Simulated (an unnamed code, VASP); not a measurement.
Two plane-wave programs on MgNi2S3

File INCAR:

```
SYSTEM = MgNi2S3
  PREC = Accurate
  ENCUT = 520
  EDIFF = 1E-6
  ISMEAR = 0
  SIGMA = 0.1
  LREAL = .False.
  LASPH = .True.
  NELM = 100
  ALGO = Normal
  ISIF = 2
  LWAVE = .False.
  LCHARG = .False.
  GGA = PE
  NBANDS = 29
```

The input KPOINTS:

```
regular mesh
0
Gamma
  16 16 16
  0 0 0
```

The input POSCAR:

```
MgNi2S3
1.0
   -1.7416833507      1.7416833507      7.2882025625
    1.7416833507     -1.7416833507      7.2882025625
    1.7416833507      1.7416833507     -7.2882025625
Mg Ni S
1 2 3
Direct
    0.0000000000      0.0000000000      0.0000000000
    0.6675033141      0.6675033141      0.0000000000
    0.3324966859      0.3324966859      0.0000000000
    0.1772727280      0.1772727280      0.0000000000
    0.8227272720      0.8227272720      0.0000000000
    0.5000000000      0.5000000000      0.0000000000
```

Input for the unnamed code:

```yaml
crystal:
  lattice:
    - [-1.7416833507, 1.7416833507, 7.2882025625]
    - [1.7416833507, -1.7416833507, 7.2882025625]
    - [1.7416833507, 1.7416833507, -7.2882025625]
  atoms:
    - { symbol: Mg, position: [0.0, 0.0, 0.0] }
    - { symbol: Ni, position: [0.6675033141, 0.6675033141, 0.0] }
    - { symbol: Ni, position: [0.3324966859, 0.3324966859, 0.0] }
    - { symbol: S, position: [0.177272728, 0.177272728, 0.0] }
    - { symbol: S, position: [0.822727272, 0.822727272, 0.0] }
    - { symbol: S, position: [0.5, 0.5, 0.0] }
basis:
  ecutwfc: 420
kpoints:
  mp_grid: { grid: [16, 16, 16] }
  band_path:
    path:
      - [[0.0, 0.0, 0.0], [0.0, 0.0, 0.5], [0.25, 0.25, 0.25], [0.0, 0.5, 0.0], [0.0, 0.0, 0.0], [0.5, 0.5, -0.5], [0.26427702, 0.73572298, -0.26427702]]
      - [[-0.26427702, 0.26427702, 0.26427702], [0.0, 0.0, 0.0]]
      - [[0.0, 0.0, 0.5], [-0.02855404, 0.02855404, 0.5]]
      - [[0.5, 0.5, -0.02855404], [0.5, 0.5, -0.5]]
    npoints: 14
hamiltonian:
  xc: pbe
scf:
  occupations: { method: gaussian, width: 0.1 }
  n_extra_bands: 15
output:
  forces: true
  stress: true
  eigenvalues: true
  populations: true
  dos: { projected: true, de: 0.02, nscf_kmesh: { grid: [20, 20, 20] } }
  bader: true
  write_density: true
  write_potential: true
  elf: true
  volumetric_format: npy
```

Alike in both runs: task single point; functional PBE; k mesh 16 × 16 × 16; occupations gaussian, width 0.1 eV; no spin polarisation.

|  | VASP | unnamed code |
| --- | --- | --- |
| version | VASP 6.6.1 | unnamed code |
| potentials or method | VASP PAW PBE potentials, release 64 (Mg, Ni, S) | scalar-relativistic, plane waves, PAW |
| plane-wave cutoff (eV) | 520 | 420 |
| valence electrons in the cell | 40 | 64 |

|  | VASP | unnamed code | unnamed code less VASP |
| --- | --- | --- | --- |
| gap on the k mesh at the Fermi level (eV) | none | none | - |
| pressure (GPa) | -0.1 | 0.0 | +0.09 |
| rms of the force components (eV/Å) | 0.007 | 0.000 | -0.0067 |

Atom by atom the forces differ by 0.007 eV/Å (rms over components). A gap of «none» marks a metal or a gap that the smearing closes. With one functional, cell and mesh, what is left measures potentials, basis and numerics. VASP's potentials hold 40 valence electrons a cell and the unnamed code's 64, so a difference there can come from the potentials and not from the codes.

Cost of the runs:

|  | unnamed code | VASP |
| --- | --- | --- |
| wall time | 234 s | not given |
| run on | 1 thread | 1 core |
| processor | Arm Neoverse V2 | AMD EPYC 9R45 (Zen 5) |
| launch command | `dft run input.yaml --threads 1 --pin off --max-ram 2560MiB --backend cpu --events-out ev --progress --plain --runs-dir out` | `mpirun -np 1 vasp_std > vasp.out` |

Each run was timed once on a host shared with other jobs, which can slow it. A time includes anything else that the run computed. The unnamed code was a development build. These times show the scale of the cost.
